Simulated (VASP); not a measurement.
## SnWO5: single point with r2SCAN+rVV10

SnWO5:

```
CELL_PARAMETERS angstrom
3.30386 0.00000 0.00000
0.00000 3.30386 0.00000
0.00000 0.00000 6.30805
ATOMIC_POSITIONS crystal
Sn 0.50000 0.50000 0.00000
W 0.00000 0.00000 0.50000
O 0.00000 0.50000 0.31712
O 0.00000 0.50000 0.68288
O 0.50000 0.00000 0.31712
O 0.50000 0.00000 0.68288
O 0.00000 0.00000 0.00000
```

```json
{"Program": "VASP 6.6.1", "Task": "single point", "Functional": "r2SCAN", "Dispersion": "rVV10", "Potentials or basis": "VASP PAW PBE potentials, release 64 (Sn_d, W_sv, O)", "Cutoff": "660 eV", "k mesh": "8 × 8 × 4", "Occupations": "fermi-dirac, width 0.03 eV", "Spin": "no spin polarisation", "Dipole correction": "no", "Further INCAR settings": "ALGO = Normal; EDIFF = 1e-06; NBANDS = 38"}
```

```json
{
  "Pressure": "2.3 GPa",
  "Largest force": "0.176 eV/Å",
  "Band gap on the k mesh": "zero (bands 29 and 30 overlap by 0.83 eV)"
}
```

Forces on the atoms (eV/Å):
```
Sn   0.000  0.000  0.000
W    0.000  0.000  0.000
O    0.000  0.000 -0.176
O    0.000  0.000  0.176
O    0.000  0.000 -0.176
O    0.000  0.000  0.176
O    0.000  0.000  0.000
```

Stress tensor (GPa, compression positive):
```
2.46 0.00 0.00
0.00 2.46 0.00
0.00 0.00 1.84
```

Levels at points of the mesh, in eV from the Fermi level:
```tsv
k point	band 27	band 28	band 29	band 30	band 31	band 32
(0.00, 0.00, 0.00)	-0.78	-0.70	-0.70	-0.21	0.77	2.39
(0.50, 0.00, 0.00)	-1.96	-1.94	-0.21	0.92	2.66	2.79
(0.50, 0.50, 0.00)	-1.05	-0.60	0.42	0.80	1.44	3.28
(0.00, 0.00, 0.50)	-0.83	-0.68	-0.68	0.26	0.77	1.09
(0.50, 0.00, 0.50)	-2.16	-1.70	-1.39	1.13	2.83	3.02
(0.50, 0.50, 0.50)	-1.16	-0.60	0.41	0.81	1.40	1.56
```

Run time: 9.9 min on 1 thread of Oxide Virtual Turin-like Processor (shared host), peak memory 0.44 GiB.

Caveat: the PAW data sets were made with another functional, which shifts forces and pressure a little; spin-orbit coupling is left out, which moves the levels of the heavy elements.
